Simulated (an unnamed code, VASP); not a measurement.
# CuO: VASP beside the unnamed code

```
CELL_PARAMETERS angstrom
2.88778 0.00000 0.00000
-1.44389 2.50089 0.00000
0.00000 0.00000 2.69318
ATOMIC_POSITIONS crystal
Cu 0.00000 0.00000 0.00000
O 0.66667 0.33333 0.50000
```

Alike in both runs: functional PBE; k mesh 24 × 24 × 20; occupations gaussian, width 0.1 eV; collinear spin.

The unnamed code relaxed the structure, and its values are those at the end. VASP's run is a single point on that final structure, the one shown.

```csv
,VASP,unnamed code
version,VASP 6.6.1,unnamed code
potentials or method,"VASP PAW PBE potentials, release 64 (Cu, O)","scalar-relativistic, plane waves, PAW"
plane-wave cutoff (eV),520,420
valence electrons in the cell,17,25
```

```tsv
	VASP	unnamed code	unnamed code less VASP
gap on the k mesh at the Fermi level (eV)	none	none	-
pressure (GPa)	0.3	0.0	-0.27
net moment per atom (μB)	0.30	0.31	+0.002
size of the moment on the site where the two differ most (μB)	0.26	0.28	+0.018
```

Site moments also hang on the region over which each program counts them. A gap of «none» marks a metal or a gap that the smearing closes. With one functional, cell and mesh, what is left measures potentials, basis and numerics. VASP's potentials hold 17 valence electrons a cell and the unnamed code's 25, so a difference there can come from the potentials and not from the codes.

Run times:

- unnamed code: 6.3 min of wall time on 1 thread of an Arm Neoverse V1, started by `dft run input.yaml --threads 1 --pin off --max-ram 2560MiB --backend cpu --events-out ev --progress --plain --runs-dir out`.

Each time is that of a single run on a shared host, so it is rough. The unnamed code's time covers its whole relaxation, of 4 steps. The unnamed code was a development build. These times show the scale of the cost.
